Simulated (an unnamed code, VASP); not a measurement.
# MgCd2SO2 in VASP and in the unnamed code

```
Mg Cd S O
1.0
    -2.12915    2.12915    5.46317
     2.12915   -2.12915    5.46317
     2.12915    2.12915   -5.46317
Mg Cd S O
1 2 1 2
Direct
  0.50000 0.50000 0.00000
  0.75000 0.25000 0.50000
  0.25000 0.75000 0.50000
  0.00000 0.00000 0.00000
  0.32175 0.32175 0.00000
  0.67825 0.67825 0.00000
```

Alike in both runs: functional PBE; k mesh 4 × 4 × 4; occupations gaussian, width 0.1 eV; no spin polarisation.

The unnamed code relaxed the structure, and its values are those at the end. VASP's run is a single point on that final structure, the one shown.

|  | VASP | unnamed code |
| --- | --- | --- |
| version | VASP 6.6.1 | unnamed code |
| potentials or method | VASP PAW PBE potentials, release 64 (Mg_sv, Cd_sv_GW, S, O) | scalar-relativistic, plane waves, PAW |
| plane-wave cutoff (eV) | 840 | 420 |
| valence electrons in the cell | 68 | 68 |

```tsv
	VASP	unnamed code	unnamed code less VASP
gap on the k mesh at the Fermi level (eV)	0.24	0.24	0.000
least direct gap on the mesh (eV)	0.39	0.39	+0.002
pressure (GPa)	0.1	0.2	+0.12
rms of the force components (eV/Å)	0.007	0.001	-0.0063
```

The k mesh is coarse, so the values compare programs but aren't converged.

Time and hardware:

- unnamed code: 206 s of wall time on 1 thread of an Intel Xeon at 2.5 GHz (Skylake/Cascade Lake), started by `dft run input.yaml --threads 1 --pin off --max-ram 2560MiB --backend cpu --events-out ev --progress --plain --runs-dir out`.

Each time is that of a single run on a host shared with other jobs, which can slow it. The unnamed code's time covers its whole relaxation, of 24 steps. The unnamed code was a development build.
